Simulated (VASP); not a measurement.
Wanted: the native input for a VASP 6.6.1 run.

| Item | Value |
| --- | --- |
| Task | single point |
| Functional | LDA |
| Potentials or basis | VASP PAW LDA potentials, release 64 (Cd, Te) |
| Cutoff | 400 eV |
| k mesh | 6 × 6 × 1 |
| Occupations | gaussian, width 0.03 eV |
| Spin | no spin polarisation |
| Dipole correction | no |
| Further INCAR settings | ALGO = Normal; EDIFF = 1e-06; NBANDS = 96 |

The structure of CdTe lies in POSCAR:

```
CdTe
1.0
    4.5320361760     -0.0000000285      0.0000000000
   -2.2660180634      3.9248584735      0.0000000000
    0.0000000000      0.0000000000     33.3035247392
Cd Te
9 9
Direct
    0.0000000000      0.0000000000      0.0000000460
    0.3333333333      0.6666666667      0.1111111572
    0.6666666667      0.3333333333      0.2222222683
    0.0000000000      0.0000000000      0.3333333794
    0.3333333333      0.6666666667      0.4444444905
    0.6666666667      0.3333333333      0.5555556016
    0.0000000000      0.0000000000      0.6666667127
    0.3333333333      0.6666666667      0.7777778238
    0.6666666667      0.3333333333      0.8888889349
    0.0000000000      0.0000000000      0.0833333950
    0.3333333333      0.6666666667      0.1944445061
    0.6666666667      0.3333333333      0.3055556172
    0.0000000000      0.0000000000      0.4166667283
    0.3333333333      0.6666666667      0.5277778395
    0.6666666667      0.3333333333      0.6388889506
    0.0000000000      0.0000000000      0.7500000617
    0.3333333333      0.6666666667      0.8611111728
    0.6666666667      0.3333333333      0.9722222839
```

The input as run:

INCAR

```
SYSTEM = CdTe
PREC = Accurate ; ENCUT = 400
EDIFF = 1E-6 ; ISMEAR = 0
SIGMA = 0.03 ; LREAL = .FALSE.
LASPH = .TRUE. ; NELM = 120
ALGO = Normal ; ISIF = 2
LWAVE = .FALSE. ; LCHARG = .FALSE.
GGA = CA ; NBANDS = 96
GGA_COMPAT = .FALSE.
```

KPOINTS

```
Automatic mesh
0
G
  6 6 1
  0 0 0
```

Potentials or basis: VASP PAW LDA potentials, release 64 (Cd, Te).

Command:

```console
$ cat potpaw_LDA.64/Cd/POTCAR potpaw_LDA.64/Te/POTCAR > POTCAR
$ mpirun -np 1 vasp_std > vasp.out
```

It gave:

| Quantity | Value |
| --- | --- |
| Pressure | -0.1 GPa |
| Band gap on the k mesh | 0.65 eV |

Caveat: semilocal functionals underestimate gaps, and a narrow one can read as zero; spin-orbit coupling is left out, which moves the levels of the heavy elements.

Wall time 12 min on 1 thread of Intel Xeon 8259CL, on a shared host, peak memory 0.46 GiB.
